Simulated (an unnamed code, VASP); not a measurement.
## Two plane-wave programs on CuO

The input POSCAR:

```
CuO
1.0
    2.3463500000     -1.7141500000      0.0000000000
    2.3463500000      1.7141500000      0.0000000000
   -0.8519200000      0.0000000000      5.0658700000
Cu O
2 2
Direct
    0.0033000000      0.4967000000      0.0000000000
    0.4967000000      0.0033000000      0.5000000000
    0.5719000000      0.4073000000      0.2602000000
    0.4073000000      0.5719000000      0.7602000000
```

The input INCAR.step1:

```
ALGO = Normal ; EDIFF = 1E-5
ENCUT = 520 ; GGA = PE
ISIF = 2 ; ISMEAR = -1
ISPIN = 2 ; KPAR = 4
LASPH = T ; LCHARG = F
LMAXMIX = 4 ; LORBIT = 11
LREAL = F ; LWAVE = T
MAGMOM = 1 1 0 0 ; NBANDS = 29
NELM = 150 ; PREC = Accurate
SIGMA = 0.02
```

Contents of INCAR.step2:

```
ALGO = Normal ; EDIFF = 1E-7
ENCUT = 520 ; GGA = PE
HFSCREEN = 0.2079 ; ISIF = 2
ISMEAR = -1 ; ISPIN = 2
ISTART = 1 ; KPAR = 4
LASPH = T ; LCHARG = F
LHFCALC = T ; LMAXMIX = 4
LORBIT = 11 ; LREAL = F
LWAVE = F ; MAGMOM = 1 1 0 0
NBANDS = 29 ; NELM = 150
PREC = Accurate ; PRECFOCK = Normal
SIGMA = 0.02
```

KPOINTS

```
k-points
0
Gamma
  5 5 3
```

Input for the unnamed code:

```yaml
crystal:
  lattice:
    - [2.34635, -1.71415, 0.0]
    - [2.34635, 1.71415, 0.0]
    - [-0.85192, 0.0, 5.06587]
  atoms:
    - { symbol: Cu, position: [0.0033, 0.4967, 0.0], spin: 1.0 }
    - { symbol: Cu, position: [0.4967, 0.0033, 0.5], spin: 1.0 }
    - { symbol: O, position: [0.5719, 0.4073, 0.2602] }
    - { symbol: O, position: [0.4073, 0.5719, 0.7602] }
magnetization:
  spin_polarized: true
hamiltonian:
  xc: hse06
  pseudopotentials: { kind: paw }
basis:
  ecutwfc: 420
kpoints:
  mp_grid: { grid: [5, 5, 3] }
scf:
  occupations: { method: fermi_dirac, width: 0.02 }
output:
  forces: true
  stress: true
  write_density: true
  write_potential: true
  elf: true
  volumetric_format: npy
```

Alike in both runs: task single point; functional HSE06; k mesh 5 × 5 × 3; occupations fermi-dirac, width 0.02 eV; collinear spin.

|  | VASP | unnamed code |
| --- | --- | --- |
| version | VASP 6.6.1 | unnamed code |
| potentials or method | VASP PAW PBE potentials, release 64 (Cu, O) | PAW, plane waves, scalar-relativistic |
| plane-wave cutoff (eV) | 520 | 420 |
| valence electrons in the cell | 34 | 50 |

```csv
,VASP,unnamed code,unnamed code less VASP
gap on the k mesh at the Fermi level (eV),2.17,2.22,+0.057
pressure (GPa),2.1,1.3,-0.77
"traceless stress, the component that is largest in VASP (GPa)",-0.70,-0.53,+0.173
rms of the force components (eV/Å),0.625,0.610,-0.0152
net moment per atom (μB),0.50,0.50,0.000
size of the moment on the site where the two differ most (μB),0.71,0.73,+0.020
```

Site moments also hang on the region over which each program counts them. Atom by atom the forces differ by 0.022 eV/Å (rms over components). With one functional, cell and mesh, what is left measures potentials, basis and numerics. VASP's potentials hold 34 valence electrons a cell and the unnamed code's 50, so a difference there can come from the potentials and not from the codes. The unnamed code's warnings: stability check not made, stress exchange threshold loose, stress scf threshold loose.

The k mesh is coarse, so the values compare programs but aren't converged.

Cost of the runs:

|  | unnamed code | VASP |
| --- | --- | --- |
| wall time | 49 s | not given |
| run on | 4 threads | 4 cores (one MPI rank each) |
| processor | Intel Xeon 6975P-C (Granite Rapids) | Intel Xeon Platinum 8259CL (Skylake/Cascade Lake) |
| launch command | `dft run input.yaml --threads 4 --pin off --max-ram 10240MiB --backend cpu --events-out ev --progress --plain --runs-dir out` | `mpirun -np 4 vasp_std > vasp.out` |

Each time is that of a single run on a host shared with other jobs, which can slow it. A run may also have computed things that aren't shown. The unnamed code was a development build.
